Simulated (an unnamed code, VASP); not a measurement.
NiO in VASP and in the unnamed code

File INCAR:

```
PREC = Accurate ; ENCUT = 600
EDIFF = 1E-7 ; ISMEAR = 0
SIGMA = 0.1 ; LREAL = False
LASPH = True ; NELM = 200
ALGO = Normal ; ISIF = 3
LWAVE = False ; LCHARG = False
ISPIN = 2 ; MAGMOM = 2 1
LORBIT = 11 ; LMAXMIX = 4
GGA = PE ; IBRION = 2
NSW = 90 ; EDIFFG = -0.04
GGA_COMPAT = False ; NELMIN = 4
```

Contents of KPOINTS:

```
Automatic mesh
0
Gamma
  8 8 8
```

File POSCAR:

```
NiO
1.0
    0.0000000000      2.0931687400      2.0931687400
    2.0931687400      0.0000000000      2.0931687400
    2.0931687400      2.0931687400      0.0000000000
Ni O
1 1
Direct
    0.0000000000      0.0000000000      0.0000000000
    0.5000000000      0.5000000000      0.5000000000
```

Input for the unnamed code:

```yaml
crystal:
  lattice:
    - [0.0, 2.09316874, 2.09316874]
    - [2.09316874, 0.0, 2.09316874]
    - [2.09316874, 2.09316874, 0.0]
  atoms:
    - { symbol: Ni, position: [0.0, 0.0, 0.0], spin: 2.0 }
    - { symbol: O, position: [0.5, 0.5, 0.5], spin: 1.0 }
basis:
  ecutwfc: 420
kpoints:
  mp_grid: { grid: [8, 8, 8] }
hamiltonian:
  xc: pbe
scf:
  occupations: { method: gaussian, width: 0.1 }
  lower_state_search: "off"
output:
  forces: true
  stress: true
  eigenvalues: true
  populations: true
magnetization:
  spin_polarized: true
relax:
  adjacent_minimum: "off"
  f_tol: 0.04
  max_steps: 70
  cell: { stress_tol: 0.4 }
```

Alike in both runs: task relaxation of cell and atoms; functional PBE; k mesh 8 × 8 × 8; occupations gaussian, width 0.1 eV; collinear spin.

|  | VASP | unnamed code |
| --- | --- | --- |
| version | VASP 6.6.1 | unnamed code |
| potentials or method | VASP PAW PBE potentials, release 64 (Ni, O) | scalar-relativistic, plane waves, PAW |
| plane-wave cutoff (eV) | 600 | 420 |
| valence electrons in the cell | 16 | 24 |

|  | VASP | unnamed code | unnamed code less VASP |
| --- | --- | --- | --- |
| gap on the k mesh at the Fermi level, each at its own relaxed structure (eV) | none | none | - |
| net moment per atom (μB) | 0.92 | 0.93 | +0.007 |
| size of the moment on the site where the two differ most (μB) | 0.29 | 0.31 | +0.019 |
| relaxed volume (Å³/atom) | 9.37 | 9.38 | +0.008 |
| relaxed length of the cell vector where the two differ most in proportion (Å) | 2.982 | 2.983 | +0.0009 |

Site moments also hang on the region over which each program counts them. A gap of «none» marks a metal or a gap that the smearing closes. VASP's potentials hold 16 valence electrons a cell and the unnamed code's 24, so a difference there can come from the potentials and not from the codes.

Time and hardware:

- unnamed code: 10 s of wall time on 1 thread of an Intel Xeon Platinum 8259CL (Skylake/Cascade Lake), started by `dft run input.yaml --threads 1 --pin off --max-ram 2048MiB --backend cpu --events-out ev --progress --plain --runs-dir out`.

Each run was timed once on a shared host, so it is rough. The unnamed code's time covers its whole relaxation, of 4 steps. The unnamed code was a development build.
